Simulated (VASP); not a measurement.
Runs of VASP 6.6.1 on Al. The structure is that of space group P6/mmm (No. 191), or close to it. The cells are those of the table. This isn't the form of Al at room conditions, which is fcc.

| task | level | cell | cutoff (eV) | gap on the mesh (eV) | pressure (GPa) |
| --- | --- | --- | --- | --- | --- |
| relaxation of cell and atoms | r2SCAN | relaxed to 10 GPa from a = 4.547, b = 4.547, c = 2.754 Å, angles 90.0, 90.0, 120.0°, 2 atoms | 600 | none | 10.0 |
| relaxation of cell and atoms | r2SCAN | relaxed to 20 GPa from a = 4.547, b = 4.547, c = 2.754 Å, angles 90.0, 90.0, 120.0°, 2 atoms | 600 | none | 20.0 |
| relaxation of cell and atoms | r2SCAN | relaxed to 30 GPa from a = 4.547, b = 4.547, c = 2.754 Å, angles 90.0, 90.0, 120.0°, 2 atoms | 600 | none | 29.9 |
| single point | PBE | a = 4.577, b = 4.577, c = 2.772 Å, angles 90.0, 90.0, 120.0°, 2 atoms | 500 | none | -0.9 |
| single point | PBE | a = 4.636, b = 4.636, c = 2.808 Å, angles 90.0, 90.0, 120.0°, 2 atoms | 500 | none | (a) |

Alike in all rows: potentials or basis VASP PAW PBE potentials, release 64 (Al); no spin polarisation; k mesh 7 × 7 × 10; smearing fermi-dirac 0.05 eV.

Problem. Estimate the missing entries.

Solution. (a) -2.3.

Caveats: the cell is relaxed towards a set pressure, so the run minimises the enthalpy, not the energy (at least some runs); the PAW data sets were made with another functional, which shifts forces and pressure a little (at least some runs).

A gap of «none» marks levels without a gap at the run's occupations.

Wall time of the runs with 2 atoms in the input: PBE single point (2 runs), 16 to 23 s each on one MPI rank of Intel Xeon 8481C; r2SCAN cell relaxation (3 runs), 2.7 to 4 min each on one MPI rank of Intel Xeon 6975P-C (Granite Rapids). Launch command: `mpirun -np 1 vasp_std > vasp.out`. The times give a sense of scale, and aren't a controlled comparison. The hosts were shared, so the times are rough.
